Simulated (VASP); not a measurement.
The system is BeTe3.

```
Be Te
1.0
    -3.10744    3.10744    3.10744
     3.10744   -3.10744    3.10744
     3.10744    3.10744   -3.10744
Be Te
1 3
Direct
  0.00000 0.00000 0.00000
  0.00000 0.50000 0.50000
  0.50000 0.00000 0.50000
  0.50000 0.50000 0.00000
```

The cell was generated, and may not be a known phase.

- Program: VASP 6.6.1
- Task: relaxation of cell and atoms
- Functional: PBE
- Potentials or basis: VASP PAW PBE potentials, release 64 (Be, Te)
- Cutoff: 600 eV
- k mesh: 5 × 5 × 5
- Occupations: gaussian, width 0.2 eV
- Spin: no spin polarisation

At the start: pressure -4.2 GPa; volume 30.01 Å³/atom.

Task: How do energy, volume and symmetry change on relaxing?

Result: Over 3 steps the energy falls by 42.4 meV/atom and the volume is 27.08 Å³/atom (-9.7 %); space group Im-3m (No. 229, to 0.1 Å) before and after.

The path:
```
step  energy change (eV)  largest force (eV/Å)  pressure (GPa)  volume (Å³)
   1              0.0000                0.0000           -4.21       120.02
   2             -0.1660                0.0000            0.76       106.85
   3             -0.1695                0.0000            0.01       108.33
```

Final structure:
```
Be Te
1.0
    -3.00301    3.00301    3.00301
     3.00301   -3.00301    3.00301
     3.00301    3.00301   -3.00301
Be Te
1 3
Direct
  0.00000 0.00000 0.00000
  0.00000 0.50000 0.50000
  0.50000 0.00000 0.50000
  0.50000 0.50000 0.00000
```

Time and hardware: the PBE cell relaxation behind this (4 atoms in its input) took 97 s of wall time on one MPI rank of Intel Xeon 8481C. The command was `mpirun -np 1 vasp_std > vasp.out`. The host was shared with other jobs.
